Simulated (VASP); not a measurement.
# Al4B3Sb (P6_3/mmc) in VASP: single point with PBE

Aim: the single point of Al4B3Sb with PBE.

Program: VASP 6.6.1. These are calculated values, not measurements. Logs are shortened: lines on timing, memory, paths and dates and some standing lists are left out, and cuts for length are marked.

## 1. The cell of the first run

It takes space group P6_3/mmc (No. 194, hexagonal). The conventional cell has a = 3.378 Å, b = 3.378 Å, c = 22.998 Å, α = 90.00°, β = 90.00°, γ = 120.00°. Al (site symmetry 3m) has 3 B at 2.16 Å and 3 Al at 2.90 Å within 2.9 Å. Within 3.1 Å of Al (site symmetry 3m) lie 6 B at 2.28 to 2.29 Å and 6 Al at 2.90 to 3.07 Å. Within 2.9 Å of B (site symmetry 3m) lie 6 Al at 2.16 to 2.29 Å. B (site symmetry -3m) has 6 Al at 2.28 Å and 6 B at 3.08 Å within 3.1 Å. Within 4.1 Å of Sb (site symmetry -6m2) lie 6 Al at 3.11 Å and 6 Sb at 3.38 Å and 6 B at 3.89 Å.

## 2. Single point, PBE

Contents of INCAR:

```
SYSTEM = Al4B3Sb
PREC = Accurate ; ENCUT = 500
EDIFF = 1E-6 ; ISMEAR = 0
SIGMA = 0.2 ; LREAL = .False.
LASPH = .True. ; NELM = 120
ALGO = Normal ; ISIF = 2
LWAVE = .False. ; LCHARG = .False.
GGA = PE ; NBANDS = 40
GGA_COMPAT = .False.
```

Contents of KPOINTS:

```
Automatic mesh
0
Gamma
  6 6 1
  0 0 0
```

Contents of POSCAR:

```
Al4B3Sb
1.0
    3.3775895368      0.0000000000      0.0000000000
   -1.6887947684      2.9250783424      0.0000000000
    0.0000000000      0.0000000000     22.9982859387
Al B Sb
8 6 2
Direct
    0.0000000000      0.0000000000      0.8553807169
    0.6666666667      0.3333333333      0.9484557189
    0.0000000000      0.0000000000      0.1446192831
    0.3333333333      0.6666666667      0.0515442811
    0.0000000000      0.0000000000      0.3553807169
    0.3333333333      0.6666666667      0.4484557189
    0.0000000000      0.0000000000      0.6446192831
    0.6666666667      0.3333333333      0.5515442811
    0.3333333333      0.6666666667      0.8961509174
    0.6666666667      0.3333333333      0.1038490826
    0.0000000000      0.0000000000      0.0000000000
    0.6666666667      0.3333333333      0.3961509174
    0.3333333333      0.6666666667      0.6038490826
    0.0000000000      0.0000000000      0.5000000000
    0.6666666667      0.3333333333      0.7500000000
    0.3333333333      0.6666666667      0.2500000000
```

Potentials or basis: VASP PAW PBE potentials, release 64 (Al, B, Sb).

Launch:

```bash
$ cat potpaw_PBE.64/Al/POTCAR potpaw_PBE.64/B/POTCAR potpaw_PBE.64/Sb/POTCAR > POTCAR
$ mpirun -np 1 vasp_std > vasp.out
```

OUTCAR:

```text
SYSTEM = Al4B3Sb
   PREC = Accurate
   ENCUT = 500
   EDIFF = 1E-6
   ISMEAR = 0
   LREAL = .False.
   LASPH = .True.
   NELM = 120
   ISIF = 2
   GGA = PE

 ion  position               nearest neighbor table
   1  0.000  0.000  0.855-   9 2.16   9 2.16   9 2.16   2 2.90   2 2.90   2 2.90  15 3.11  15 3.11
                            15 3.11
   2  0.667  0.333  0.948-  11 2.28  11 2.28  11 2.28   9 2.29   9 2.29   9 2.29   1 2.90   1 2.90
                             1 2.90   4 3.07   4 3.07   4 3.07
   3  0.000  0.000  0.145-  10 2.16  10 2.16  10 2.16   4 2.90   4 2.90   4 2.90  16 3.11  16 3.11
                            16 3.11
   4  0.333  0.667  0.052-  11 2.28  11 2.28  11 2.28  10 2.29  10 2.29  10 2.29   3 2.90   3 2.90
                             3 2.90   2 3.07   2 3.07   2 3.07
   5  0.000  0.000  0.355-  12 2.16  12 2.16  12 2.16   6 2.90   6 2.90   6 2.90  16 3.11  16 3.11
                            16 3.11
   6  0.333  0.667  0.448-  14 2.28  14 2.28  14 2.28  12 2.29  12 2.29  12 2.29   5 2.90   5 2.90
                             5 2.90   8 3.07   8 3.07   8 3.07
   7  0.000  0.000  0.645-  13 2.16  13 2.16  13 2.16   8 2.90   8 2.90   8 2.90  15 3.11  15 3.11
                            15 3.11
   8  0.667  0.333  0.552-  14 2.28  14 2.28  14 2.28  13 2.29  13 2.29  13 2.29   7 2.90   7 2.90
                             7 2.90   6 3.07   6 3.07   6 3.07
   9  0.333  0.667  0.896-   1 2.16   1 2.16   1 2.16   2 2.29   2 2.29   2 2.29
  10  0.667  0.333  0.104-   3 2.16   3 2.16   3 2.16   4 2.29   4 2.29   4 2.29
  11  0.000  0.000  0.000-   2 2.28   4 2.28   4 2.28   2 2.28   2 2.28   4 2.28
  12  0.667  0.333  0.396-   5 2.16   5 2.16   5 2.16   6 2.29   6 2.29   6 2.29
  13  0.333  0.667  0.604-   7 2.16   7 2.16   7 2.16   8 2.29   8 2.29   8 2.29
  14  0.000  0.000  0.500-   6 2.28   8 2.28   6 2.28   8 2.28   8 2.28   6 2.28
  15  0.667  0.333  0.750-   1 3.11   7 3.11   1 3.11   7 3.11   1 3.11   7 3.11
  16  0.333  0.667  0.250-   3 3.11   5 3.11   3 3.11   5 3.11   3 3.11   5 3.11

  LATTYP: Found a hexagonal cell.
 ALAT       =     3.3775895368
 C/A-ratio  =     6.8090825389

  Lattice vectors:

 A1 = (   3.3775895368,   0.0000000000,   0.0000000000)
 A2 = (  -1.6887947684,   2.9250783424,   0.0000000000)
 A3 = (   0.0000000000,   0.0000000000,  22.9982859387)

Analysis of symmetry for initial positions (statically):
=====================================================================
 Subroutine PRICEL returns:
 Original cell was already a primitive cell.

 Routine SETGRP: Setting up the symmetry group for a
 hexagonal supercell.

 Subroutine GETGRP returns: Found 24 space group operations
 (whereof 12 operations were pure point group operations)
 out of a pool of 24 trial point group operations.

The static configuration has the point symmetry D_3d.
 The point group associated with its full space group is D_6h.

Analysis of symmetry for dynamics (positions and initial velocities):
=====================================================================
 Subroutine PRICEL returns:
 Original cell was already a primitive cell.

 Routine SETGRP: Setting up the symmetry group for a
 hexagonal supercell.

 Subroutine GETGRP returns: Found 24 space group operations
 (whereof 12 operations were pure point group operations)
 out of a pool of 24 trial point group operations.

The dynamic configuration has the point symmetry D_3d.
 The point group associated with its full space group is D_6h.

 Subroutine INISYM returns: Found 24 space group operations
 (whereof 12 operations are pure point group operations),
 and found     1 'primitive' translations

----------------------------------------------------------------------------------------

                                     Primitive cell

  volume of cell :     227.2165

  direct lattice vectors                    reciprocal lattice vectors
     3.377589537  0.000000000  0.000000000     0.296069131  0.170935593  0.000000000
    -1.688794768  2.925078342  0.000000000     0.000000000  0.341871185  0.000000000
     0.000000000  0.000000000 22.998285939     0.000000000  0.000000000  0.043481501

  length of vectors
     3.377589537  3.377589537 22.998285939     0.341871185  0.341871185  0.043481501

  position of ions in fractional coordinates (direct lattice)
     0.000000000  0.000000000  0.855380717
     0.666666667  0.333333333  0.948455719
     0.000000000  0.000000000  0.144619283
     0.333333333  0.666666667  0.051544281
     0.000000000  0.000000000  0.355380717
     0.333333333  0.666666667  0.448455719
[... 8 lines left out ...]
     0.666666667  0.333333333  0.750000000
     0.333333333  0.666666667  0.250000000

  ion indices of the primitive-cell ions
   primitive index   ion index
                 1           1
                 2           2
                 3           3
                 4           4
                 5           5
                 6           6
[... 8 lines left out ...]
                15          15
                16          16

----------------------------------------------------------------------------------------

 KPOINTS: Automatic mesh

Automatic generation of k-mesh.
 Grid dimensions read from file:
 generate k-points for:    6    6    1

 Generating k-lattice:

  Cartesian coordinates                     Fractional coordinates (reciprocal lattice)
     0.049344855  0.028489265  0.000000000     0.166666667  0.000000000  0.000000000
     0.000000000  0.056978531  0.000000000     0.000000000  0.166666667  0.000000000
     0.000000000  0.000000000  0.043481501     0.000000000  0.000000000  1.000000000

  Length of vectors
     0.056978531  0.056978531  0.043481501

  Shift w.r.t. Gamma in fractional coordinates (k-lattice)
     0.000000000  0.000000000  0.000000000

 Subroutine IBZKPT returns following result:
 ===========================================

 Found      7 irreducible k-points:

 Following reciprocal coordinates:
            Coordinates               Weight
  0.000000  0.000000  0.000000      1.000000
  0.166667  0.000000  0.000000      6.000000
  0.333333  0.000000  0.000000      6.000000
  0.500000  0.000000  0.000000      3.000000
  0.166667  0.166667  0.000000      6.000000
  0.333333  0.166667  0.000000     12.000000
  0.333333  0.333333  0.000000      2.000000
   k-points           NKPTS =      7   k-points in BZ     NKDIM =      7   number of bands    NBANDS=     40
   number of dos      NEDOS =    301   number of ions     NIONS =     16
   total plane-waves  NPLWV = 131712
   dimension x,y,z NGX =    28 NGY =   28 NGZ =  168
   dimension x,y,z NGXF=    56 NGYF=   56 NGZF=  336
   ions per type =               8   6   2
   NGX,Y,Z   is equivalent  to a cutoff of  13.78, 13.78, 12.14 a.u.
   NGXF,Y,Z  is equivalent  to a cutoff of  27.56, 27.56, 24.29 a.u.
 SYSTEM =  Al4B3Sb
   PREC   = accura    normal or accurate (medium, high low for compatibility)
   ISTART =      0    job   : 0-new  1-cont  2-samecut
   ICHARG =      2    charge: 1-file 2-atom 10-const
   ISPIN  =      1    spin polarized calculation?
   LNONCOLLINEAR =      F non collinear calculations
   LSORBIT =      F    spin-orbit coupling
   LASPH  =      T    aspherical Exc in radial PAW
   ENCUT  =  500.0 eV  36.75 Ry    6.06 a.u.   6.16  6.16 41.93*2*pi/ulx,y,z
   NELM   =    120;   NELMIN=  2; NELMDL= -5     # of ELM steps
   EDIFF  = 0.1E-05   stopping-criterion for ELM
   LREAL  =      F    real-space projection
   EDIFFG = 0.1E-04   stopping-criterion for IOM
   NSW    =      0    number of steps for IOM
   IBRION =     -1    ionic relax: 0-MD 1-quasi-New 2-CG
   NFREE  =      0    steps in history (QN), initial steepest desc. (CG)
   ISIF   =      2    stress and relaxation
   ISYM   =      2    0-nonsym 1-usesym 2-fastsym
   POTIM  = 0.5000    time-step for ionic-motion
   TEBEG  =    0.0;   TEEND  =   0.0 temperature during run
   PSTRESS=    0.0 pullay stress
   NELECT =      52.0000    total number of electrons
   NUPDOWN=      -1.0000    fix difference up-down
   EMIN   =  10.00;   EMAX   =-10.00  energy-range for DOS
   EFERMI =   0.00;   METHOD = LEGACY
   ISMEAR =     0;   SIGMA  =   0.20  broadening in eV -4-tet -1-fermi 0-gaus
   EFERMI_NEDOS =   21; number of points for ismear=-14 and -15
   IALGO  =     38    algorithm
   IMIX   =      4    mixing-type and parameters
     AMIX     =   0.40;   BMIX     =  1.00
     AMIX_MAG =   1.60;   BMIX_MAG =  1.00
  volume/ion in A,a.u.               =      14.20        95.83
  Fermi-wavevector in a.u.,A,eV,Ry     =   1.001373  1.892321 13.643221  1.002748
  Thomas-Fermi vector in A             =   2.133791
   LORBIT       =      0    0 simple, 1 ext, 2 COOP (PROOUT), +10 PAW based schemes
   GGA     = PE    functional components
   LHFCALC =     F    Hartree Fock is set to
   AEXX    =    0.0000 exact exchange contribution
   IVDW    =     0    specifies the selected vdW correction
   LEPSILON=     F    determine dielectric tensor
   LRPA    =     F    only Hartree local field effects (RPA)
 non-spin polarized calculation
 Gauss-broadening in eV      SIGMA  =   0.20
  energy-cutoff  :      500.00
  volume of cell :      227.22
 maximum number of plane-waves:      5790
 NGX is ok and might be reduce to    28

 number of electron      51.9999999 magnetization

 Free energy of the ion-electron system (eV)
  ---------------------------------------------------
  ext. energy  EPLUGINS =         0.00000000
  ---------------------------------------------------
  free energy    TOTEN  =       -72.26783667 eV

  energy without entropy =      -72.10909123  energy(sigma->0) =      -72.18846395

 E-fermi :   7.3228     XC(G=0): -10.5452

 val. band max:        7.3046680831   @ k =   0.3333   0.0000   0.0000
 cond. band min:       7.3908610865   @ k =   0.0000   0.0000   0.0000
 fundamental gap:      0.0861930034
 Fermi energy:         7.3228151535

 k-point     1 :       0.0000    0.0000    0.0000
  band No.  band energies     occupation
      1      -4.7912      2.00000
      2      -4.5750      2.00000
      3      -4.5251      2.00000
      4      -4.0378      2.00000
      5      -3.5664      2.00000
      6      -3.0402      2.00000
[... 30 lines left out ...]
     37      12.9253      0.00000
     38      12.9253      0.00000
[... 244 lines left out ...]
     37      11.3185      0.00000
     38      11.9076      0.00000
 [bands above 38 left out]

------------------------ aborting loop because EDIFF is reached ----------------------------------------

  FORCE on cell =-STRESS in cart. coord.  units (eV):
  Direction    XX          YY          ZZ          XY          YZ          ZX
  --------------------------------------------------------------------------------------
  -------------------------------------------------------------------------------------
  Total        0.4928739      0.4928739     -0.2661712      0.0000000      0.0000000      0.0000000
  in kB        3.4754140      3.4754140     -1.8768600      0.0000000      0.0000000      0.0000000
  external PRESSURE =       1.6913227 kB  Pullay stress =       0.0000000 kB

 VOLUME and BASIS-vectors are now :
 -----------------------------------------------------------------------------
  energy-cutoff  :      500.00
  volume of cell :      227.22
      direct lattice vectors                 reciprocal lattice vectors
     3.377589537  0.000000000  0.000000000     0.296069131  0.170935593  0.000000000
    -1.688794768  2.925078342  0.000000000     0.000000000  0.341871185  0.000000000
     0.000000000  0.000000000 22.998285939     0.000000000  0.000000000  0.043481501

 POSITION                                       TOTAL-FORCE (eV/Angst)
 -----------------------------------------------------------------------------------
      0.00000      0.00000     19.67229        -0.000000     -0.000000      0.020133
      1.68879      0.97503     21.81286         0.000000      0.000000      0.009288
      0.00000      0.00000      3.32600         0.000000      0.000000     -0.020133
     -0.00000      1.95005      1.18543         0.000000     -0.000000     -0.009288
      0.00000      0.00000      8.17315         0.000000      0.000000      0.020133
     -0.00000      1.95005     10.31371         0.000000     -0.000000      0.009288
[... 8 lines left out ...]
      1.68879      0.97503     17.24871        -0.000000      0.000000      0.000000
     -0.00000      1.95005      5.74957         0.000000     -0.000000      0.000000
 -----------------------------------------------------------------------------------
    total drift:                               -0.000000      0.000000     -0.000000

  FREE ENERGIE OF THE ION-ELECTRON SYSTEM (eV)
  ---------------------------------------------------
  free  energy   TOTEN  =       -72.2678366679 eV

  energy  without entropy=      -72.1090912288  energy(sigma->0) =      -72.18846395
```

Run time: 57 s. Hardware: 1 thread of Intel Xeon 8481C, shared host; peak memory 0.36 GiB.

What came out:

| Quantity | Value |
| --- | --- |
| Free energy | -72.2678 eV |
| Pressure | 0.2 GPa |
| Largest force | 0.034 eV/Å |
| Band gap on the k mesh | zero (bands 26 and 27 overlap by 2.73 eV) |

Forces on the atoms (eV/Å):
```
Al   0.000  0.000  0.020
Al   0.000  0.000  0.009
Al   0.000  0.000 -0.020
Al   0.000  0.000 -0.009
Al   0.000  0.000  0.020
Al   0.000  0.000  0.009
Al   0.000  0.000 -0.020
Al   0.000  0.000 -0.009
B    0.000  0.000 -0.034
B    0.000  0.000  0.034
B    0.000  0.000  0.000
B    0.000  0.000 -0.034
B    0.000  0.000  0.034
B    0.000  0.000  0.000
Sb   0.000  0.000  0.000
Sb   0.000  0.000  0.000
```

Stress tensor (GPa, compression positive):
```
 0.35  0.00  0.00
 0.00  0.35  0.00
 0.00  0.00 -0.19
```

Levels at points of the mesh, in eV from the Fermi level:
```
           k point  band 23  band 24  band 25  band 26  band 27  band 28  band 29  band 30
(0.00, 0.00, 0.00)     0.99     1.61     1.61     1.62     1.62     2.69     4.18     4.18
(0.50, 0.00, 0.00)    -1.28    -1.18    -1.03    -0.98     0.39     0.53     0.82     0.84
```

Caveat: spin-orbit coupling is left out, which moves the levels of the heavy elements.

The gap in the log of VASP goes by the Fermi energy; the results here count the filled bands.